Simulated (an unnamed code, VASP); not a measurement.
# ZnS in VASP and in the unnamed code

```
Zn S
1.0
     3.82000    0.00000    0.00000
    -1.91000    3.30822    0.00000
     0.00000    0.00000   24.96000
Zn S
8 8
Direct
  0.00000 0.00000 0.00000
  0.00000 0.00000 0.50000
  0.33333 0.66667 0.12493
  0.66667 0.33333 0.62493
  0.33333 0.66667 0.37509
  0.66667 0.33333 0.87509
  0.33333 0.66667 0.75001
  0.66667 0.33333 0.25001
  0.00000 0.00000 0.09376
  0.00000 0.00000 0.59376
  0.33333 0.66667 0.21869
  0.66667 0.33333 0.71869
  0.33333 0.66667 0.46883
  0.66667 0.33333 0.96883
  0.33333 0.66667 0.84389
  0.66667 0.33333 0.34389
```

Alike in both runs: functional PBE; k mesh 8 × 8 × 2; occupations fermi-dirac, width 0.02 eV; no spin polarisation.

The unnamed code relaxed the structure, and its values are those at the end. VASP's run is a single point on that final structure, the one shown.

|  | VASP | unnamed code |
| --- | --- | --- |
| version | VASP 6.6.1 | unnamed code |
| potentials or method | VASP PAW PBE potentials, release 64 (Zn, S) | plane-wave PAW, scalar-relativistic |
| plane-wave cutoff (eV) | 520 | 420 |
| valence electrons in the cell | 144 | 144 |

```tsv
	VASP	unnamed code	unnamed code less VASP
gap on the k mesh at the Fermi level (eV)	2.14	2.13	-0.005
pressure (GPa)	1.8	1.7	-0.15
rms of the force components (eV/Å)	0.004	0.004	-0.0001
```

The unnamed code's warnings: stress scf threshold loose.

How long it took:

|  | VASP | unnamed code |
| --- | --- | --- |
| wall time | not given | 52 s |
| run on | 1 core | 1 thread |
| processor | Intel Xeon 6975P-C (Granite Rapids) | Intel Xeon 6975P-C (Granite Rapids) |
| launch command | `mpirun -np 1 vasp_std > vasp.out` | `dft run input.yaml --threads 1 --pin off --max-ram 3072MiB --backend cpu --events-out ev --progress --plain --runs-dir out` |

Each time is that of a single run on a host shared with other jobs, which can slow it. The unnamed code's time covers its whole relaxation, of 2 steps. The unnamed code was a development build. These times show the scale of the cost.
